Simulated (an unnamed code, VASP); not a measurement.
**One calculation of Si3Ge2, two programs**

INCAR

```
PREC = Accurate
ENCUT = 520
EDIFF = 1E-6
ISMEAR = 0
SIGMA = 0.1
LREAL = False
LASPH = True
NELM = 100
ALGO = Normal
ISIF = 2
LWAVE = False
LCHARG = False
GGA = PE
NBANDS = 28
```

File KPOINTS:

```
regular mesh
0
Gamma
  12 12 12
```

File POSCAR:

```
Si3Ge2
1.0
    1.8482029075      1.0670604462      7.5557444622
   -1.8482029075      1.0670604462      7.5557444622
    0.0000000000     -2.1341208924      7.5557444622
Si Ge
3 2
Direct
    0.5000000000      0.5000000000      0.5000000000
    0.3074106966      0.3074106966      0.3074106966
    0.6925893034      0.6925893034      0.6925893034
    0.1012190073      0.1012190073      0.1012190073
    0.8987809927      0.8987809927      0.8987809927
```

Input for the unnamed code:

```yaml
crystal:
  lattice:
    - [1.8482029075, 1.0670604462, 7.5557444622]
    - [-1.8482029075, 1.0670604462, 7.5557444622]
    - [0.0, -2.1341208924, 7.5557444622]
  atoms:
    - { symbol: Si, position: [0.5, 0.5, 0.5] }
    - { symbol: Si, position: [0.3074106966, 0.3074106966, 0.3074106966] }
    - { symbol: Si, position: [0.6925893034, 0.6925893034, 0.6925893034] }
    - { symbol: Ge, position: [0.1012190073, 0.1012190073, 0.1012190073] }
    - { symbol: Ge, position: [0.8987809927, 0.8987809927, 0.8987809927] }
basis:
  ecutwfc: 420
kpoints:
  mp_grid: { grid: [12, 12, 12] }
  band_path:
    path:
      - [[0.0, 0.0, 0.0], [0.5, 0.5, 0.5], [0.82003699, 0.17996301, 0.5]]
      - [[0.5, -0.17996301, 0.17996301], [0.5, 0.0, 0.0], [0.0, 0.0, 0.0], [0.33998151, -0.33998151, 0.0]]
      - [[0.66001849, 0.0, 0.33998151], [0.5, 0.0, 0.5], [0.0, 0.0, 0.0]]
    npoints: 14
hamiltonian:
  xc: pbe
scf:
  occupations: { method: gaussian, width: 0.1 }
  n_extra_bands: 12
output:
  forces: true
  stress: true
  eigenvalues: true
  populations: true
  dos: { projected: true, de: 0.02, nscf_kmesh: { grid: [15, 15, 15] } }
  bader: true
  write_density: true
  write_potential: true
  elf: true
  volumetric_format: npy
```

Alike in both runs: task single point; functional PBE; k mesh 12 × 12 × 12; occupations gaussian, width 0.1 eV; no spin polarisation.

```csv
,VASP,unnamed code
version,VASP 6.6.1,unnamed code
potentials or method,"VASP PAW PBE potentials, release 64 (Si, Ge_d)","scalar-relativistic, plane waves, PAW"
plane-wave cutoff (eV),520,420
valence electrons in the cell,40,40
```

VASP gave:

| Item | Value |
| --- | --- |
| gap on the k mesh at the Fermi level (eV) | none |
| pressure (GPa) | -0.1 |

**Question.** What did the unnamed code give for the same quantities?

**Answer.** gap on the k mesh at the Fermi level (eV): none; pressure (GPa): 0.0.

A gap of «none» marks a metal or a gap that the smearing closes.

Time and hardware:

- unnamed code: 92 s of wall time on 1 thread of an AMD EPYC 7R43 (Zen 3), started by `dft run input.yaml --threads 1 --pin off --max-ram 2560MiB --backend cpu --events-out ev --progress --plain --runs-dir out`.

Each run was timed once on a host shared with other jobs, which can slow it. A run may also have computed things that aren't shown. The unnamed code was a development build. These times show the scale of the cost.
